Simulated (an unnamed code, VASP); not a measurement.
ScAlN2 in VASP and in the unnamed code

Contents of POSCAR:

```
ScAlN2
1.0
    1.5482469344      0.8938807843      5.0117914074
   -1.5482469344      0.8938807843      5.0117914074
    0.0000000000     -1.7877615687      5.0117914074
Sc Al N
1 1 2
Direct
    1.0000000000      0.0000000000      0.0000000000
    0.5000000000      0.5000000000      0.5000000000
    0.2433103314      0.2433103314      0.2433103314
    0.7566896686      0.7566896686      0.7566896686
```

INCAR.step1

```
PREC = Accurate ; ENCUT = 520
ISMEAR = 0 ; SIGMA = 0.01
LREAL = F ; LASPH = T
NELM = 100 ; NBANDS = 20
GGA = PE ; ALGO = Normal
EDIFF = 1E-4 ; LWAVE = T
LCHARG = F
```

Contents of INCAR.step2:

```
PREC = Accurate ; ENCUT = 520
EDIFF = 1E-7 ; ISMEAR = 0
SIGMA = 0.01 ; LREAL = F
LASPH = T ; NELM = 100
ALGO = Normal ; ISIF = 2
LWAVE = F ; LCHARG = F
METAGGA = R2SCAN ; LMIXTAU = T
NBANDS = 20 ; ISTART = 1
```

File KPOINTS:

```
Automatic mesh
0
Gamma
  8 8 8
```

Input for the unnamed code:

```yaml
crystal:
  lattice:
    - [1.5482469344, 0.8938807843, 5.0117914074]
    - [-1.5482469344, 0.8938807843, 5.0117914074]
    - [0.0, -1.7877615687, 5.0117914074]
  atoms:
    - { symbol: Sc, position: [1.0, 0.0, 0.0] }
    - { symbol: Al, position: [0.5, 0.5, 0.5] }
    - { symbol: "N", position: [0.2433103314, 0.2433103314, 0.2433103314] }
    - { symbol: "N", position: [0.7566896686, 0.7566896686, 0.7566896686] }
kpoints:
  mp_grid: { grid: [8, 8, 8] }
hamiltonian:
  xc: r2scan
scf:
  occupations: { method: fixed }
  n_extra_bands: 5
output:
  forces: true
  stress: true
  eigenvalues: true
```

Alike in both runs: task single point; functional r2SCAN; k mesh 8 × 8 × 8; no spin polarisation.

|  | VASP | unnamed code |
| --- | --- | --- |
| version | VASP 6.6.1 | unnamed code |
| potentials or method | VASP PAW PBE potentials, release 64 (Sc_sv, Al, N) | plane waves, PAW |
| plane-wave cutoff (eV) | 520 | 500 |
| occupations | gaussian, width 0.01 eV | fixed |
| valence electrons in the cell | 24 | 24 |

```tsv
	VASP	unnamed code	unnamed code less VASP
gap on the k mesh at the Fermi level (eV)	1.26	1.25	-0.001
pressure (GPa)	-11.7	-12.4	-0.71
traceless stress, the component that is largest in VASP (GPa)	0.06	-0.05	-0.109
rms of the force components (eV/Å)	0.001	0.042	+0.0409
```

VASP's potentials were made for PBE, not for r2SCAN. Atom by atom the forces differ by 0.044 eV/Å (rms over components).

Time and hardware:

- unnamed code: 3.8 s of wall time on 2 threads of an Arm Neoverse V1, started by `dft run input.yaml --threads 2 --pin off --max-ram 2764MiB --backend cpu --events-out ev --progress --plain --runs-dir out`.

Each time is that of a single run on a shared host, so it is rough. A run may also have computed things that aren't shown. The unnamed code was a development build. These times show the scale of the cost.
